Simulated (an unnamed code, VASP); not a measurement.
**SnSe: VASP beside the unnamed code**

Contents of POSCAR:

```
SnSe
1.0
    0.0000000000      2.7937289360      2.7937289360
    2.7937289360      0.0000000000      2.7937289360
    2.7937289360      2.7937289360      0.0000000000
Sn Se
1 1
Direct
    0.0000000000      0.0000000000      0.0000000000
    0.5000000000      0.5000000000      0.5000000000
```

Contents of INCAR.step1:

```
SYSTEM = SnSe
ALGO     = Normal         ! electronic algorithm
EDIFF    = 1E-4           ! SCF threshold, eV
ENCUT    = 520            ! plane-wave cutoff, eV
GGA      = PE             ! functional
ISMEAR   = -1             ! smearing method
LASPH    = .True.         ! aspherical terms in the spheres
LCHARG   = .False.        ! write CHGCAR
LREAL    = .False.        ! projectors in reciprocal space
LWAVE    = .True.         ! write WAVECAR
NBANDS   = 17             ! bands
NELM     = 100            ! most SCF steps
PREC     = Accurate       ! precision mode
SIGMA    = 0.1            ! smearing width, eV
```

File INCAR.step2:

```
SYSTEM = SnSe
ALGO     = Normal         ! electronic algorithm
EDIFF    = 1E-6           ! SCF threshold, eV
ENCUT    = 520            ! plane-wave cutoff, eV
ISIF     = 2              ! what is computed and relaxed
ISMEAR   = -1             ! smearing method
ISTART   = 1            
LASPH    = .True.         ! aspherical terms in the spheres
LCHARG   = .False.        ! write CHGCAR
LMIXTAU  = .True.       
LREAL    = .False.        ! projectors in reciprocal space
LWAVE    = .False.        ! write WAVECAR
METAGGA  = R2SCAN         ! meta-GGA
NBANDS   = 17             ! bands
NELM     = 100            ! most SCF steps
PREC     = Accurate       ! precision mode
SIGMA    = 0.1            ! smearing width, eV
```

KPOINTS

```
k-points
0
Gamma
  12 12 12
  0 0 0
```

Input for the unnamed code:

```yaml
crystal:
  lattice:
    - [0.0, 2.793728936, 2.793728936]
    - [2.793728936, 0.0, 2.793728936]
    - [2.793728936, 2.793728936, 0.0]
  atoms:
    - { symbol: Sn, position: [0.0, 0.0, 0.0] }
    - { symbol: Se, position: [0.5, 0.5, 0.5] }
kpoints:
  mp_grid: { grid: [12, 12, 12] }
scf:
  occupations: { method: fermi_dirac, width: 0.1 }
hamiltonian:
  xc: r2scan
  pseudopotentials: { kind: paw }
output:
  forces: true
  stress: true
  eigenvalues: true
  populations: true
```

Change from the starting cell: volume scaled by 0.8, PAW files.

Alike in both runs: task single point; functional r2SCAN; k mesh 12 × 12 × 12; occupations fermi-dirac, width 0.1 eV; no spin polarisation.

```csv
,VASP,unnamed code
version,VASP 6.6.1,unnamed code
potentials or method,"VASP PAW PBE potentials, release 64 (Sn_d, Se)","PAW with the unnamed code's default frozen-core files, scalar-relativistic"
plane-wave cutoff (eV),520,500
valence electrons in the cell,20,30
```

VASP gave:

| Item | Value |
| --- | --- |
| pressure (GPa) | 19.0 |

Estimate the unnamed code's values.

pressure (GPa): 18.9.

VASP's potentials were made for PBE, not for r2SCAN. VASP's potentials hold 20 valence electrons a cell and the unnamed code's 30, so a difference there can come from the potentials and not from the codes.

How long it took:

|  | VASP | unnamed code |
| --- | --- | --- |
| wall time | not given | 5 s |
| run on | 1 core | 1 thread |
| processor | Intel Xeon 6975P-C (Granite Rapids) | Intel Xeon 6975P-C (Granite Rapids) |
| launch command | `mpirun -np 1 vasp_std > vasp.out` | `dft run input.yaml --threads 1 --pin off --max-ram 2048MiB --backend cpu --events-out ev --progress --plain --runs-dir out` |

Each run was timed once on a host shared with other jobs, which can slow it. A time includes anything else that the run computed. The unnamed code was a development build. These times show the scale of the cost.
